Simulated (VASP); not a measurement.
Input of a VASP 6.6.1 run:

Contents of INCAR:

```
  PREC = Accurate
  ENCUT = 520
  EDIFF = 1E-7
  ISMEAR = 0
  SIGMA = 0.05
  LREAL = F
  LASPH = T
  NELM = 100
  ALGO = Normal
  ISIF = 2
  LWAVE = F
  LCHARG = F
  GGA = PE
  NBANDS = 21
```

The input KPOINTS:

```
Automatic mesh
0
Gamma
  10 10 10
```

The input POSCAR:

```
Ru
1.0
    0.0000000000      2.7269856412      2.7269856412
    2.7269856412      0.0000000000      2.7269856412
    2.7269856412      2.7269856412      0.0000000000
Ru
2
Direct
    0.0000000000      0.0000000000      0.0000000000
    0.2500000000      0.2500000000      0.2500000000
```

Potentials or basis: VASP PAW PBE potentials, release 64 (Ru_pv).

Run with:

```sh
$ cat potpaw_PBE.64/Ru_pv/POTCAR > POTCAR
$ mpirun -np 1 vasp_std > vasp.out
```

(1) What does it give for the pressure?

(2) Estimate the band gap on the k mesh.

Results:

(1) 0.3 GPa.

(2) zero (band 14 reaches 7.50 eV, above the bottom of band 15 at 6.53 eV).

Run time: the PBE single point behind this (2 atoms in its input) took 18 s of wall time on one MPI rank of AMD EPYC 9R45 (Zen 5). The host was shared with other jobs, which can slow a run.
